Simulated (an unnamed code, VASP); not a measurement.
# One calculation of ZnO, two programs

Contents of INCAR:

```
SYSTEM = ZnO
PREC = Accurate ; ENCUT = 520
EDIFF = 1E-7 ; ISMEAR = 0
SIGMA = 0.01 ; LREAL = .FALSE.
LASPH = .TRUE. ; NELM = 100
ALGO = Normal ; ISIF = 2
LWAVE = .FALSE. ; LCHARG = .FALSE.
NBANDS = 26
```

Contents of KPOINTS:

```
Automatic mesh
0
G
  9 9 6
  0 0 0
```

POSCAR

```
ZnO
1.0
    3.1873357838      0.0000000000      0.0000000000
   -1.5936678919      2.7603137592      0.0000000000
    0.0000000000      0.0000000000      5.1528329312
Zn O
2 2
Direct
    0.3333333333      0.6666666667     -0.0590000000
    0.6666666667      0.3333333333      0.4410000000
    0.3333333333      0.6666666667      0.4410000000
    0.6666666667      0.3333333333      0.9410000000
```

Input for the unnamed code:

```yaml
crystal:
  lattice:
    - [3.1873357838, 0.0, 0.0]
    - [-1.5936678919, 2.7603137592, 0.0]
    - [0.0, 0.0, 5.1528329312]
  atoms:
    - { symbol: Zn, position: [0.3333333333, 0.6666666667, -0.059] }
    - { symbol: Zn, position: [0.6666666667, 0.3333333333, 0.441] }
    - { symbol: O, position: [0.3333333333, 0.6666666667, 0.441] }
    - { symbol: O, position: [0.6666666667, 0.3333333333, 0.941] }
basis:
  ecutwfc: 420
  xc_grid: 2
kpoints:
  mp_grid: { grid: [9, 9, 6] }
hamiltonian:
  xc: lda
  pseudopotentials: { kind: paw, paw: { folder: soft_1 } }
scf:
  occupations: { method: fixed }
output:
  forces: true
  stress: true
  eigenvalues: true
  polarization: {}
```

Change from the starting cell: polar distortion scaled by 0.00.

Alike in both runs: task single point; functional LDA; k mesh 9 × 9 × 6; no spin polarisation.

```csv
,VASP,unnamed code
version,VASP 6.6.1,unnamed code
potentials or method,"VASP PAW LDA potentials, release 64 (Zn, O), cutoff 520 eV","scalar-relativistic, plane waves, PAW"
occupations,"gaussian, width 0.01 eV",fixed
valence electrons in the cell,36,36
```

|  | VASP | unnamed code | unnamed code less VASP |
| --- | --- | --- | --- |
| gap on the k mesh at the Fermi level (eV) | 0.94 | 0.91 | -0.029 |
| least direct gap on the mesh (eV) | 0.94 | 0.91 | -0.029 |
| pressure (GPa) | 9.9 | 8.3 | -1.63 |
| traceless stress, the component that is largest in VASP (GPa) | -14.88 | -13.49 | +1.391 |

LDA's correlation is that of Perdew and Zunger in VASP and of Perdew and Wang (1992) in the unnamed code.

Time and hardware:

- unnamed code: 1.8 s of wall time on 4 threads of an Intel Xeon 6975P-C (Granite Rapids), started by `dft run input.yaml --threads 4 --pin off --max-ram 10240MiB --backend cpu --events-out ev --progress --plain --runs-dir out`.

Each run was timed once on a host shared with other jobs, which can slow it. A run may also have computed things that aren't shown. The unnamed code was a development build. These times show the scale of the cost.
